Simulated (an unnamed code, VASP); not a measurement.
# CdS5: VASP beside the unnamed code

```
Cd S
1.0
    -3.65000    3.65000    2.53500
     3.65000   -3.65000    2.53500
     3.65000    3.65000   -2.53500
Cd S
1 5
Direct
  0.00000 0.00000 0.00000
  0.88700 0.31500 0.20200
  0.68500 0.88700 0.57200
  0.11300 0.68500 0.79800
  0.31500 0.11300 0.42800
  0.50000 0.50000 0.00000
```

Alike in both runs: task relaxation of cell and atoms; functional PBE; k mesh 4 × 4 × 4; occupations gaussian, width 0.2 eV; no spin polarisation.

|  | VASP | unnamed code |
| --- | --- | --- |
| version | VASP 6.6.1 | unnamed code |
| potentials or method | VASP PAW PBE potentials, release 64 (Cd_sv_GW, S) | scalar-relativistic, plane waves, PAW |
| plane-wave cutoff (eV) | 630 | 420 |
| valence electrons in the cell | 50 | 50 |

|  | VASP | unnamed code | unnamed code less VASP |
| --- | --- | --- | --- |
| gap on the k mesh at the Fermi level, each at its own relaxed structure (eV) | none | none | - |
| relaxed volume (Å³/atom) | 22.75 | 23.50 | +0.757 |
| relaxed length of the cell vector where the two differ most in proportion (Å) | 5.624 | 5.694 | +0.0708 |

A gap of «none» marks a metal or a gap that the smearing closes.

The k mesh is coarse, so the values compare programs but aren't converged.

Run times:

|  | VASP | unnamed code |
| --- | --- | --- |
| wall time | not given | 28 s |
| run on | 1 core | 1 thread |
| processor | Intel Xeon Platinum 8488C (Sapphire Rapids) | Intel Xeon 6975P-C (Granite Rapids) |
| launch command | `mpirun -np 1 vasp_std > vasp.out` | `dft run input.yaml --threads 1 --pin off --max-ram 2560MiB --backend cpu --events-out ev --progress --plain --runs-dir out` |

Each time is that of a single run on a host shared with other jobs, which can slow it. The unnamed code's time covers its whole relaxation, of 15 steps. The unnamed code was a development build. These times show the scale of the cost.
